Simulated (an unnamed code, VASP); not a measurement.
One calculation of PtS2, two programs

```
Pt S
1.0
     3.54320    0.00000    0.00000
    -1.77160    3.06850    0.00000
     0.00000    0.00000   10.07760
Pt S
2 4
Direct
  0.00000 0.00000 0.00000
  0.00000 0.00000 0.50000
  0.33333 0.66667 0.12500
  0.66667 0.33333 0.37500
  0.33333 0.66667 0.62500
  0.66667 0.33333 0.87500
```

Alike in both runs: task single point; functional r2SCAN; k mesh 6 × 6 × 2; occupations gaussian, width 0.05 eV; collinear spin; Hubbard terms Pt d U = 2.5 eV.

|  | VASP | unnamed code |
| --- | --- | --- |
| version | VASP 6.6.1 | unnamed code |
| potentials or method | VASP PAW PBE potentials, release 64 (Pt, S) | scalar-relativistic, plane waves, PAW |
| plane-wave cutoff (eV) | 550 | 500 |
| valence electrons in the cell | 44 | 60 |

VASP gave:

* gap on the k mesh at the Fermi level (eV): 0.61
* least direct gap on the mesh (eV): 1.36
* pressure (GPa): -1.3
* rms of the force components (eV/Å): 0.269
* net moment per atom (μB): 0.00

Task: Estimate the unnamed code's values.

Result: gap on the k mesh at the Fermi level (eV): 0.61; least direct gap on the mesh (eV): 1.36; pressure (GPa): 0.3; rms of the force components (eV/Å): 0.194; net moment per atom (μB): 0.00.

VASP's potentials were made for PBE, not for r2SCAN. The programs project onto different local orbitals, so the same U acts differently, and such runs can settle in different states. VASP's potentials hold 44 valence electrons a cell and the unnamed code's 60, so a difference there can come from the potentials and not from the codes. The unnamed code's warnings: seeded moment not kept, stability check not made.

Neither program's run includes spin-orbit coupling.

Time and hardware:

|  | VASP | unnamed code |
| --- | --- | --- |
| wall time | not given | 13 s |
| run on | 1 core | 8 threads |
| processor | virtual AMD Turin | Arm Neoverse N1 |
| launch command | `mpirun -np 1 vasp_std > vasp.out` | `dft run input.yaml --threads 8 --pin off --max-ram 12288MiB --backend cpu --events-out ev --progress --plain --runs-dir out` |

Each run was timed once on a host shared with other jobs, which can slow it. A run may also have computed things that aren't shown. The unnamed code was a development build. These times show the scale of the cost.
